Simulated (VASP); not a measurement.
# CsCl (Fm-3m) in VASP: notebook

The runs below take CsCl through electric field gradients, with PBE.

Program: VASP 6.6.1. These are calculated values, not measurements. Logs are shortened: lines on timing, memory, paths and dates and some standing lists are left out, and cuts for length are marked.

## (1) The cell of the first run

The structure is cubic, space group Fm-3m (No. 225). Conventional cell: a = 6.901 Å, b = 6.901 Å, c = 6.901 Å, α = 90.00°, β = 90.00°, γ = 90.00°. Within 4.5 Å of Cs (site symmetry m-3m) lie 6 Cl at 3.45 Å. Within 4.5 Å of Cl (site symmetry m-3m) lie 6 Cs at 3.45 Å.

## (2) Electric field gradients, PBE (volume scaled by 0.95)

File INCAR:

```
SYSTEM = CsCl
ALGO = Normal ; EDIFF = 1E-8
ENCUT = 400 ; GGA = PE
GGA_COMPAT = .FALSE. ; ISIF = 2
ISMEAR = -1 ; LASPH = .TRUE.
LCHARG = .FALSE. ; LEFG = .TRUE.
LREAL = .FALSE. ; LWAVE = .FALSE.
NBANDS = 15 ; NELM = 120
PREC = Accurate ; SIGMA = 0.02
```

File KPOINTS:

```
k-points
0
G
  6 6 6
  0 0 0
```

File POSCAR:

```
CsCl
1.0
    0.0000000000      3.4504969794      3.4504969794
    3.4504969794      0.0000000000      3.4504969794
    3.4504969794      3.4504969794      0.0000000000
Cs Cl
1 1
Direct
    0.0000000000      0.0000000000      0.0000000000
    0.5000000000      0.5000000000      0.5000000000
```

Potentials or basis: VASP PAW PBE potentials, release 64 (Cs_sv, Cl).

On the command line:

```sh
> cat potpaw_PBE.64/Cs_sv/POTCAR potpaw_PBE.64/Cl/POTCAR > POTCAR
> mpirun -np 1 vasp_std > vasp.out
```

OUTCAR:

```text
SYSTEM = CsCl
   EDIFF = 1E-8
   ENCUT = 400
   GGA = PE
   ISIF = 2
   ISMEAR = -1
   LASPH = .TRUE.
   LREAL = .FALSE.
   NELM = 120
   PREC = Accurate

 ion  position               nearest neighbor table
   1  0.000  0.000  0.000-
   2  0.500  0.500  0.500-

  LATTYP: Found a face centered cubic cell.
 ALAT       =     6.9009939588

  Lattice vectors:

 A1 = (   0.0000000000,   3.4504969794,   3.4504969794)
 A2 = (   3.4504969794,   0.0000000000,   3.4504969794)
 A3 = (   3.4504969794,   3.4504969794,   0.0000000000)

Analysis of symmetry for initial positions (statically):
=====================================================================
 Subroutine PRICEL returns:
 Original cell was already a primitive cell.

 Routine SETGRP: Setting up the symmetry group for a
 face centered cubic supercell.

 Subroutine GETGRP returns: Found 48 space group operations
 (whereof 48 operations were pure point group operations)
 out of a pool of 48 trial point group operations.

The static configuration has the point symmetry O_h .

Analysis of symmetry for dynamics (positions and initial velocities):
=====================================================================
 Subroutine PRICEL returns:
 Original cell was already a primitive cell.

 Routine SETGRP: Setting up the symmetry group for a
 face centered cubic supercell.

 Subroutine GETGRP returns: Found 48 space group operations
 (whereof 48 operations were pure point group operations)
 out of a pool of 48 trial point group operations.

The dynamic configuration has the point symmetry O_h .

 Subroutine INISYM returns: Found 48 space group operations
 (whereof 48 operations are pure point group operations),
 and found     1 'primitive' translations

----------------------------------------------------------------------------------------

                                     Primitive cell

  volume of cell :      82.1627

  direct lattice vectors                    reciprocal lattice vectors
     0.000000000  3.450496979  3.450496979    -0.144906662  0.144906662  0.144906662
     3.450496979  0.000000000  3.450496979     0.144906662 -0.144906662  0.144906662
     3.450496979  3.450496979  0.000000000     0.144906662  0.144906662 -0.144906662

  length of vectors
     4.879739625  4.879739625  4.879739625     0.250985701  0.250985701  0.250985701

  position of ions in fractional coordinates (direct lattice)
     0.000000000  0.000000000  0.000000000
     0.500000000  0.500000000  0.500000000

  ion indices of the primitive-cell ions
   primitive index   ion index
                 1           1
                 2           2

----------------------------------------------------------------------------------------

 KPOINTS: k-points

Automatic generation of k-mesh.
 Grid dimensions read from file:
 generate k-points for:    6    6    6

 Generating k-lattice:

  Cartesian coordinates                     Fractional coordinates (reciprocal lattice)
    -0.024151110  0.024151110  0.024151110     0.166666667  0.000000000  0.000000000
     0.024151110 -0.024151110  0.024151110     0.000000000  0.166666667  0.000000000
     0.024151110  0.024151110 -0.024151110     0.000000000  0.000000000  0.166666667

  Length of vectors
     0.041830950  0.041830950  0.041830950

  Shift w.r.t. Gamma in fractional coordinates (k-lattice)
     0.000000000  0.000000000  0.000000000

 Subroutine IBZKPT returns following result:
 ===========================================

 Found     16 irreducible k-points:

 Following reciprocal coordinates:
            Coordinates               Weight
  0.000000  0.000000  0.000000      1.000000
  0.166667  0.000000  0.000000      8.000000
  0.333333  0.000000  0.000000      8.000000
  0.500000  0.000000  0.000000      4.000000
  0.166667  0.166667  0.000000      6.000000
  0.333333  0.166667  0.000000     24.000000
[... 8 lines left out ...]
 -0.333333  0.333333  0.166667     24.000000
 -0.333333  0.500000  0.166667     12.000000
   k-points           NKPTS =     16   k-points in BZ     NKDIM =     16   number of bands    NBANDS=     15
   number of dos      NEDOS =    301   number of ions     NIONS =      2
   total plane-waves  NPLWV =  32768
   dimension x,y,z NGX =    32 NGY =   32 NGZ =   32
   dimension x,y,z NGXF=    64 NGYF=   64 NGZF=   64
   ions per type =               1   1
   NGX,Y,Z   is equivalent  to a cutoff of  10.90, 10.90, 10.90 a.u.
   NGXF,Y,Z  is equivalent  to a cutoff of  21.80, 21.80, 21.80 a.u.
 SYSTEM =  CsCl
   PREC   = accura    normal or accurate (medium, high low for compatibility)
   ISTART =      0    job   : 0-new  1-cont  2-samecut
   ICHARG =      2    charge: 1-file 2-atom 10-const
   ISPIN  =      1    spin polarized calculation?
   LNONCOLLINEAR =      F non collinear calculations
   LSORBIT =      F    spin-orbit coupling
   LASPH  =      T    aspherical Exc in radial PAW
   ENCUT  =  400.0 eV  29.40 Ry    5.42 a.u.   7.96  7.96  7.96*2*pi/ulx,y,z
   NELM   =    120;   NELMIN=  2; NELMDL= -5     # of ELM steps
   EDIFF  = 0.1E-07   stopping-criterion for ELM
   LREAL  =      F    real-space projection
   EDIFFG = 0.1E-06   stopping-criterion for IOM
   NSW    =      0    number of steps for IOM
   IBRION =     -1    ionic relax: 0-MD 1-quasi-New 2-CG
   NFREE  =      0    steps in history (QN), initial steepest desc. (CG)
   ISIF   =      2    stress and relaxation
   ISYM   =      2    0-nonsym 1-usesym 2-fastsym
   POTIM  = 0.5000    time-step for ionic-motion
   TEBEG  =    0.0;   TEEND  =   0.0 temperature during run
   PSTRESS=    0.0 pullay stress
   NELECT =      16.0000    total number of electrons
   NUPDOWN=      -1.0000    fix difference up-down
   EMIN   =  10.00;   EMAX   =-10.00  energy-range for DOS
   EFERMI =   0.00;   METHOD = LEGACY
   ISMEAR =    -1;   SIGMA  =   0.02  broadening in eV -4-tet -1-fermi 0-gaus
   EFERMI_NEDOS =   21; number of points for ismear=-14 and -15
   IALGO  =     38    algorithm
   IMIX   =      4    mixing-type and parameters
     AMIX     =   0.40;   BMIX     =  1.00
     AMIX_MAG =   1.60;   BMIX_MAG =  1.00
  volume/ion in A,a.u.               =      41.08       277.23
  Fermi-wavevector in a.u.,A,eV,Ry     =   0.948906  1.793172 12.250992  0.900423
  Thomas-Fermi vector in A             =   2.077139
   LORBIT       =      0    0 simple, 1 ext, 2 COOP (PROOUT), +10 PAW based schemes
   GGA     = PE    functional components
   LHFCALC =     F    Hartree Fock is set to
   AEXX    =    0.0000 exact exchange contribution
   IVDW    =     0    specifies the selected vdW correction
   LEPSILON=     F    determine dielectric tensor
   LRPA    =     F    only Hartree local field effects (RPA)
 non-spin polarized calculation
  energy-cutoff  :      400.00
  volume of cell :       82.16
 maximum number of plane-waves:      1524
   NGX = 15   NGY = 15   NGZ = 15

 number of electron      15.9999995 magnetization

 Free energy of the ion-electron system (eV)
  ---------------------------------------------------
  ext. energy  EPLUGINS =         0.00000000
  ---------------------------------------------------
  free energy    TOTEN  =        -6.61452600 eV

  energy without entropy =       -6.61452600  energy(sigma->0) =       -6.61452600

 E-fermi :  -0.8784     XC(G=0):  -7.3991

 val. band max:       -1.3602329843   @ k =   0.5000   0.5000   0.0000
 cond. band min:       3.6679854267   @ k =   0.0000   0.0000   0.0000
 fundamental gap:      5.0282184110
 Fermi energy:        -0.8784242288

 k-point     1 :       0.0000    0.0000    0.0000
  band No.  band energies     occupation
      1     -20.2382      2.00000
      2     -13.3054      2.00000
      3      -6.9494      2.00000
      4      -6.9494      2.00000
      5      -6.9494      2.00000
      6      -1.4075      2.00000
      7      -1.4075      2.00000
      8      -1.4075      2.00000
      9       3.6680      0.00000
     10       5.6721      0.00000
     11       5.6721      0.00000
     12       5.6721      0.00000
     13       6.6195      0.00000
     14       6.6195      0.00000
     15       9.5538      0.00000

 k-point     2 :       0.1667    0.0000    0.0000
  band No.  band energies     occupation
      1     -20.2276      2.00000
      2     -13.3245      2.00000
      3      -6.9789      2.00000
      4      -6.9522      2.00000
      5      -6.9522      2.00000
      6      -1.6076      2.00000
      7      -1.5121      2.00000
      8      -1.5121      2.00000
      9       4.2646      0.00000
     10       5.5694      0.00000
     11       5.9896      0.00000
     12       5.9896      0.00000
     13       7.0390      0.00000
     14       7.0390      0.00000
     15      10.4995      0.00000

 k-point     3 :       0.3333    0.0000    0.0000
  band No.  band energies     occupation
      1     -20.2062      2.00000
      2     -13.3629      2.00000
      3      -7.0377      2.00000
      4      -6.9576      2.00000
      5      -6.9576      2.00000
      6      -1.9414      2.00000
      7      -1.7076      2.00000
      8      -1.7076      2.00000
      9       5.4041      0.00000
     10       5.8519      0.00000
     11       6.8295      0.00000
     12       6.8295      0.00000
     13       8.1129      0.00000
     14       8.1129      0.00000
     15      10.8300      0.00000
[... 199 lines left out ...]
 k-point    15 :      -0.3333    0.3333    0.1667
  band No.  band energies     occupation
      1     -20.1871      2.00000
      2     -13.3503      2.00000
      3      -7.2307      2.00000
      4      -7.2136      2.00000
      5      -6.9769      2.00000
      6      -1.8599      2.00000
      7      -1.5224      2.00000
      8      -1.4910      2.00000
      9       5.6121      0.00000
     10       5.7302      0.00000
     11       7.0682      0.00000
     12       8.0630      0.00000
     13       8.6069      0.00000
     14       8.9719      0.00000
     15       9.9299      0.00000

 k-point    16 :      -0.3333    0.5000    0.1667
  band No.  band energies     occupation
      1     -20.1846      2.00000
      2     -13.3339      2.00000
      3      -7.3625      2.00000
      4      -7.2173      2.00000
      5      -7.0175      2.00000
      6      -1.7189      2.00000
      7      -1.3868      2.00000
      8      -1.3796      2.00000
      9       4.7782      0.00000
     10       6.4900      0.00000
     11       6.6715      0.00000
     12       8.1784      0.00000
     13       8.4636      0.00000
     14       9.0626      0.00000
     15      10.1194      0.00000

------------------------ aborting loop because EDIFF is reached ----------------------------------------

  FORCE on cell =-STRESS in cart. coord.  units (eV):
  Direction    XX          YY          ZZ          XY          YZ          ZX
  --------------------------------------------------------------------------------------
  -------------------------------------------------------------------------------------
  Total        0.5816970      0.5816970      0.5816970      0.0000000      0.0000000      0.0000000
  in kB       11.3431185     11.3431185     11.3431185      0.0000000      0.0000000      0.0000000
  external PRESSURE =      11.3431185 kB  Pullay stress =       0.0000000 kB

 VOLUME and BASIS-vectors are now :
 -----------------------------------------------------------------------------
  energy-cutoff  :      400.00
  volume of cell :       82.16
      direct lattice vectors                 reciprocal lattice vectors
     0.000000000  3.450496979  3.450496979    -0.144906662  0.144906662  0.144906662
     3.450496979  0.000000000  3.450496979     0.144906662 -0.144906662  0.144906662
     3.450496979  3.450496979  0.000000000     0.144906662  0.144906662 -0.144906662

 POSITION                                       TOTAL-FORCE (eV/Angst)
 -----------------------------------------------------------------------------------
      0.00000      0.00000      0.00000         0.000000      0.000000      0.000000
      3.45050      3.45050      3.45050        -0.000000     -0.000000     -0.000000
 -----------------------------------------------------------------------------------
    total drift:                                0.000000     -0.000000      0.000000

  FREE ENERGIE OF THE ION-ELECTRON SYSTEM (eV)
  ---------------------------------------------------
  free  energy   TOTEN  =        -6.6145260026 eV

  energy  without entropy=       -6.6145260026  energy(sigma->0) =       -6.61452600

 Electric field gradients (V/A^2)
---------------------------------------------------------------------
 ion       V_xx      V_yy      V_zz      V_xy      V_xz      V_yz
---------------------------------------------------------------------
   1      -0.000     0.000     0.000    -0.001    -0.001    -0.001
   2       0.000     0.000     0.000    -0.001    -0.001    -0.001
---------------------------------------------------------------------

 Electric field gradients after diagonalization (V/A^2)
 (convention: |V_zz| > |V_xx| > |V_yy|)
----------------------------------------------------------------------
 ion       V_xx      V_yy      V_zz     asymmetry (V_yy - V_xx)/ V_zz
----------------------------------------------------------------------
   1       0.001     0.001    -0.001       0.000
   2       0.001     0.001    -0.002       0.000
----------------------------------------------------------------------

           NMR quadrupolar parameters

 Cq : quadrupolar parameter    Cq=e*Q*V_zz/h
 eta: asymmetry parameters     (V_yy - V_xx)/ V_zz
 Q  : nuclear electric quadrupole moment in mb (millibarn)
----------------------------------------------------------------------
 ion       Cq(MHz)       eta       Q (mb)
----------------------------------------------------------------------
   1      -0.000       0.000       1.000
   2      -0.000       0.000       1.000
----------------------------------------------------------------------
```

Wall time 24 s (1 thread of Intel Xeon 8259CL, shared host); peak memory 0.17 GiB.

What came out:

| Quantity | Value |
| --- | --- |
| Free energy | -6.6145 eV |
| Pressure | 1.1 GPa |
| Band gap on the k mesh | 5.03 eV, indirect (least direct gap 5.08 eV) |

Caveat: without QUAD_EFG the Cq values of the log hold for a quadrupole moment of 1 mb, not for the nuclei; spin-orbit coupling is left out, which moves the levels of the heavy elements.

[end of part 1 of 2]
